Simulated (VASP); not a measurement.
# Be3CdO4 (R3) in VASP: single point with PBE

Aim: the single point of Be3CdO4 with PBE.

Everything below comes from runs of VASP 6.6.1. Logs are shortened: lines on timing, memory, paths and dates and some standing lists are left out, and cuts for length are marked.

### 1 The cell of the first run

It takes space group R3 (No. 146, trigonal). The conventional cell has a = 6.640 Å, b = 6.640 Å, c = 7.382 Å, α = 90.00°, β = 90.00°, γ = 120.00°. Within 2.1 Å of Be (site symmetry 1) lie 3 O at 1.54 to 1.56 Å. Within 3.0 Å of Cd (site symmetry 3) lie 6 O at 2.30 to 2.49 Å and 3 Be at 2.68 Å. O (site symmetry 3) has 3 Be at 1.56 Å within 2.1 Å. Within 2.1 Å of O (site symmetry 1) lie 2 Be at 1.54 to 1.55 Å.

The cell was generated, and may not be a known phase.

### 2 Single point, PBE

File INCAR:

```
  PREC = Accurate
  ENCUT = 600
  EDIFF = 1E-6
  ISMEAR = 0
  SIGMA = 0.15
  LREAL = F
  LASPH = T
  NELM = 120
  ALGO = Normal
  ISIF = 2
  LWAVE = F
  LCHARG = F
  GGA = PE
  NBANDS = 31
  GGA_COMPAT = F
```

File KPOINTS:

```
regular mesh
0
Gamma
  3 3 3
```

File POSCAR:

```
Be3CdO4
1.0
    3.3198571098      1.9167203960      2.4607631149
   -3.3198571098      1.9167203960      2.4607631149
    0.0000000000     -3.8334407920      2.4607631149
Be Cd O
3 1 4
Direct
    0.3878637981      0.6017085341      0.1497545314
    0.1497545314      0.3878637981      0.6017085341
    0.6017085341      0.1497545314      0.3878637981
    0.7985435948      0.7985435948      0.7985435948
    0.3217578442      0.3217578442      0.3217578442
    0.8311565445      0.2688729146      0.6403422084
    0.6403422084      0.8311565445      0.2688729146
    0.2688729146      0.6403422084      0.8311565445
```

Potentials or basis: VASP PAW PBE potentials, release 64 (Be, Cd, O).

Launch:

```bash
$ cat potpaw_PBE.64/Be/POTCAR potpaw_PBE.64/Cd/POTCAR potpaw_PBE.64/O/POTCAR > POTCAR
$ mpirun -np 1 vasp_std > vasp.out
```

OUTCAR:

```text
PREC = Accurate
   ENCUT = 600
   EDIFF = 1E-6
   ISMEAR = 0
   LREAL = F
   LASPH = T
   NELM = 120
   ISIF = 2
   GGA = PE

 ion  position               nearest neighbor table
   1  0.388  0.602  0.150-   8 1.54   7 1.55   5 1.56   4 2.68
   2  0.150  0.388  0.602-   6 1.54   8 1.55   5 1.56   4 2.68
   3  0.602  0.150  0.388-   7 1.54   6 1.55   5 1.56   4 2.68
   4  0.799  0.799  0.799-   7 2.30   6 2.30   8 2.30   7 2.49   8 2.49   6 2.49   1 2.68   3 2.68
                             2 2.68
   5  0.322  0.322  0.322-   1 1.56   2 1.56   3 1.56
   6  0.831  0.269  0.640-   2 1.54   3 1.55   4 2.30   4 2.49
   7  0.640  0.831  0.269-   3 1.54   1 1.55   4 2.30   4 2.49
   8  0.269  0.640  0.831-   1 1.54   2 1.55   4 2.30   4 2.49

  LATTYP: Found a trigonal (rhomboedric) cell.
 ALAT       =     4.5552852176
 COS(alpha) =    -0.0622766372

  Lattice vectors:

 A1 = (   3.3198571098,   1.9167203960,   2.4607631149)
 A2 = (  -3.3198571098,   1.9167203960,   2.4607631149)
 A3 = (   0.0000000000,  -3.8334407920,   2.4607631149)

Analysis of symmetry for initial positions (statically):
=====================================================================
 Subroutine PRICEL returns:
 Original cell was already a primitive cell.

 Routine SETGRP: Setting up the symmetry group for a
 trigonal (rhombohedral) supercell.

 Subroutine GETGRP returns: Found  3 space group operations
 (whereof  3 operations were pure point group operations)
 out of a pool of 12 trial point group operations.

The static configuration has the point symmetry C_3 .

Analysis of symmetry for dynamics (positions and initial velocities):
=====================================================================
 Subroutine PRICEL returns:
 Original cell was already a primitive cell.

 Routine SETGRP: Setting up the symmetry group for a
 trigonal (rhombohedral) supercell.

 Subroutine GETGRP returns: Found  3 space group operations
 (whereof  3 operations were pure point group operations)
 out of a pool of 12 trial point group operations.

The dynamic configuration has the point symmetry C_3 .

 Subroutine INISYM returns: Found  3 space group operations
 (whereof  3 operations are pure point group operations),
 and found     1 'primitive' translations

----------------------------------------------------------------------------------------

                                     Primitive cell

  volume of cell :      93.9505
[... 87 lines left out ...]
   NFREE  =      0    steps in history (QN), initial steepest desc. (CG)
   ISIF   =      2    stress and relaxation
   ISYM   =      2    0-nonsym 1-usesym 2-fastsym
   POTIM  = 0.5000    time-step for ionic-motion
   TEBEG  =    0.0;   TEEND  =   0.0 temperature during run
   PSTRESS=    0.0 pullay stress
   NELECT =      42.0000    total number of electrons
   NUPDOWN=      -1.0000    fix difference up-down
   EMIN   =  10.00;   EMAX   =-10.00  energy-range for DOS
   EFERMI =   0.00;   METHOD = LEGACY
   ISMEAR =     0;   SIGMA  =   0.15  broadening in eV -4-tet -1-fermi 0-gaus
   EFERMI_NEDOS =   21; number of points for ismear=-14 and -15
   IALGO  =     38    algorithm
   IMIX   =      4    mixing-type and parameters
     AMIX     =   0.40;   BMIX     =  1.00
     AMIX_MAG =   1.60;   BMIX_MAG =  1.00
  volume/ion in A,a.u.               =      11.74        79.25
  Fermi-wavevector in a.u.,A,eV,Ry     =   1.251771  2.365504 21.319383  1.566930
  Thomas-Fermi vector in A             =   2.385703
   LORBIT       =      0    0 simple, 1 ext, 2 COOP (PROOUT), +10 PAW based schemes
   GGA     = PE    functional components
   LHFCALC =     F    Hartree Fock is set to
   AEXX    =    0.0000 exact exchange contribution
   IVDW    =     0    specifies the selected vdW correction
   LEPSILON=     F    determine dielectric tensor
   LRPA    =     F    only Hartree local field effects (RPA)
 non-spin polarized calculation
 Gauss-broadening in eV      SIGMA  =   0.15
  energy-cutoff  :      600.00
  volume of cell :       93.95
 maximum number of plane-waves:      3149
   NGX = 19   NGY = 19   NGZ = 19

 number of electron      42.0000007 magnetization

 Free energy of the ion-electron system (eV)
  ---------------------------------------------------
  ext. energy  EPLUGINS =         0.00000000
  ---------------------------------------------------
  free energy    TOTEN  =       -48.59304051 eV

  energy without entropy =      -48.59304051  energy(sigma->0) =      -48.59304051

 E-fermi :   1.2069     XC(G=0):  -9.3754

 val. band max:        0.4693635763   @ k =   0.3333   0.3333   0.3333
 cond. band min:       2.7367698926   @ k =   0.0000   0.0000   0.0000
 fundamental gap:      2.2674063163
 Fermi energy:         1.2068961266

 k-point     1 :       0.0000    0.0000    0.0000
  band No.  band energies     occupation
      1     -17.0953      2.00000
      2     -16.2770      2.00000
      3     -16.0424      2.00000
      4     -16.0424      2.00000
      5      -6.0410      2.00000
      6      -6.0410      2.00000
[... 193 lines left out ...]
     30      12.6883      0.00000
     31      13.1847      0.00000

------------------------ aborting loop because EDIFF is reached ----------------------------------------

  FORCE on cell =-STRESS in cart. coord.  units (eV):
  Direction    XX          YY          ZZ          XY          YZ          ZX
  --------------------------------------------------------------------------------------
  -------------------------------------------------------------------------------------
  Total        0.3075905      0.3075905      0.5113361      0.0000194     -0.0000000     -0.0000000
  in kB        5.2454679      5.2454679      8.7200262      0.0003317     -0.0000000     -0.0000000
  external PRESSURE =       6.4036540 kB  Pullay stress =       0.0000000 kB

 VOLUME and BASIS-vectors are now :
 -----------------------------------------------------------------------------
  energy-cutoff  :      600.00
  volume of cell :       93.95
      direct lattice vectors                 reciprocal lattice vectors
     3.319857110  1.916720396  2.460763115     0.150608892  0.086954084  0.135459334
    -3.319857110  1.916720396  2.460763115    -0.150608892  0.086954084  0.135459334
     0.000000000 -3.833440792  2.460763115     0.000000000 -0.173908168  0.135459334

 POSITION                                       TOTAL-FORCE (eV/Angst)
 -----------------------------------------------------------------------------------
     -0.70993      1.32266      2.80361         0.054468     -0.059241      0.018044
     -0.79049     -1.27615      2.80361         0.024070      0.076792      0.018044
      1.50042     -0.04651      2.80361        -0.078539     -0.017550      0.018044
      0.00000      0.00000      5.89508         0.000000     -0.000000     -0.038176
      0.00000      0.00000      2.37531         0.000000     -0.000000     -0.020072
      1.86670     -0.34627      4.28264        -0.040184     -0.042422      0.001372
     -0.63348      1.78974      4.28264         0.056831     -0.013589      0.001372
     -1.23322     -1.44348      4.28264        -0.016647      0.056011      0.001372
 -----------------------------------------------------------------------------------
    total drift:                                0.000000     -0.000000     -0.000524

  FREE ENERGIE OF THE ION-ELECTRON SYSTEM (eV)
  ---------------------------------------------------
  free  energy   TOTEN  =       -48.5930405062 eV

  energy  without entropy=      -48.5930405062  energy(sigma->0) =      -48.59304051
```

OSZICAR:

```text
N       E                     dE             d eps       ncg     rms          rms(c)
DAV:   1     0.298667753103E+03    0.29867E+03   -0.23827E+04   372   0.143E+03
DAV:   2    -0.335514285561E+02   -0.33222E+03   -0.31750E+03   422   0.347E+02
DAV:   3    -0.574167724973E+02   -0.23865E+02   -0.23685E+02   480   0.101E+02
DAV:   4    -0.576728988240E+02   -0.25613E+00   -0.25600E+00   436   0.117E+01
DAV:   5    -0.576752752704E+02   -0.23764E-02   -0.23762E-02   481   0.108E+00    0.165E+01
DAV:   6    -0.489391122390E+02    0.87362E+01   -0.25872E+01   508   0.481E+01    0.843E+00
DAV:   7    -0.487343838268E+02    0.20473E+00   -0.22989E+00   442   0.108E+01    0.575E+00
DAV:   8    -0.486034060904E+02    0.13098E+00   -0.76130E-01   428   0.625E+00    0.102E+00
DAV:   9    -0.485890295786E+02    0.14377E-01   -0.14273E-01   435   0.251E+00    0.376E-01
DAV:  10    -0.485909089264E+02   -0.18793E-02   -0.11512E-02   421   0.870E-01    0.302E-01
DAV:  11    -0.485926968125E+02   -0.17879E-02   -0.32371E-03   400   0.478E-01    0.991E-02
DAV:  12    -0.485930092908E+02   -0.31248E-03   -0.88969E-04   407   0.228E-01    0.454E-02
DAV:  13    -0.485930316914E+02   -0.22401E-04   -0.25460E-04   449   0.106E-01    0.219E-02
DAV:  14    -0.485930300991E+02    0.15923E-05   -0.11045E-05   421   0.257E-02    0.177E-02
DAV:  15    -0.485930394641E+02   -0.93650E-05   -0.33547E-05   386   0.366E-02    0.135E-02
DAV:  16    -0.485930409517E+02   -0.14876E-05   -0.42255E-06   442   0.136E-02    0.652E-03
DAV:  17    -0.485930405062E+02    0.44553E-06   -0.28260E-06   359   0.137E-02
   1 F= -.48593041E+02 E0= -.48593041E+02  d E =-.198515E-12
```

stdout:

```text
POSCAR found type information on POSCAR BeCdO
 POSCAR found :  3 types and       8 ions
 scaLAPACK will be used
 LDA part: xc-table for (Slater+PW92), standard interpolation
 POSCAR, INCAR and KPOINTS ok, starting setup
 FFT: planning ... GRIDC
 FFT: planning ... GRID_SOFT
 FFT: planning ... GRID
 WAVECAR not read
 entering main loop
```

Run time: 25 s. Hardware: 1 thread of Intel Xeon 8481C, shared host; peak memory 0.21 GiB.

What came out:

```yaml
Free_energy: -48.5930 eV
Pressure: 0.6 GPa
Largest_force: 0.082 eV/Å
Band_gap_on_the_k_mesh: 2.27 eV (least direct gap 2.71 eV)
```

Forces in eV/Å, atoms in the order of the input:
```
Be   0.054 -0.059  0.018
Be   0.024  0.077  0.018
Be  -0.079 -0.018  0.018
Cd   0.000  0.000 -0.038
O    0.000  0.000 -0.020
O   -0.040 -0.042  0.001
O    0.057 -0.014  0.001
O   -0.017  0.056  0.001
```

Caveat: the k points lie up to 0.46 Å⁻¹ apart. A k mesh can miss the band edges.
